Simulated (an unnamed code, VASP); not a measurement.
**HfZr2S6: VASP beside the unnamed code**

```
CELL_PARAMETERS angstrom
6.20107 0.00000 0.00000
-3.10053 5.37028 0.00000
0.00000 0.00000 5.85910
ATOMIC_POSITIONS crystal
Zr 0.66667 0.33333 0.00000
Zr 0.33333 0.66667 0.00000
Hf 0.00000 0.00000 0.00000
S 0.33333 0.33333 0.76209
S 0.00000 0.66667 0.76209
S 0.66667 0.00000 0.76209
S 0.00000 0.33333 0.23791
S 0.66667 0.66667 0.23791
S 0.33333 0.00000 0.23791
```

Alike in both runs: task relaxation of cell and atoms; functional PBE; k mesh 3 × 3 × 4; occupations gaussian, width 0.1 eV; no spin polarisation.

|  | VASP | unnamed code |
| --- | --- | --- |
| version | VASP 6.6.1 | unnamed code |
| potentials or method | VASP PAW PBE potentials, release 64 (Zr_sv, Hf_pv, S), cutoff 600 eV | scalar-relativistic, plane waves, PAW |
| valence electrons in the cell | 70 | 86 |

The unnamed code gave:

| Quantity | Value |
| --- | --- |
| gap on the k mesh at the Fermi level, each at its own relaxed structure (eV) | 1.24 |
| relaxed volume (Å³/atom) | 25.54 |
| relaxed cell length with the largest relative difference (Å) | 6.548 |

Task: Estimate VASP's values.

Result: gap on the k mesh at the Fermi level, each at its own relaxed structure (eV): 1.23; relaxed volume (Å³/atom): 25.22; relaxed cell length with the largest relative difference (Å): 6.488.

VASP's potentials hold 70 valence electrons a cell and the unnamed code's 86, so a difference there can come from the potentials and not from the codes.

Spin-orbit coupling is off throughout. Noted on VASP's run: the volume moved by over 15 %.

Run times:

- unnamed code: 62 s of wall time on 1 thread of an Intel Xeon Platinum 8259CL (Skylake/Cascade Lake), started by `dft run input.yaml --threads 1 --pin off --max-ram 2560MiB --backend cpu --events-out ev --progress --plain --runs-dir out`.

Each time is that of a single run on a host shared with other jobs, which can slow it. The unnamed code's time covers its whole relaxation, of 8 steps. The unnamed code was a development build.
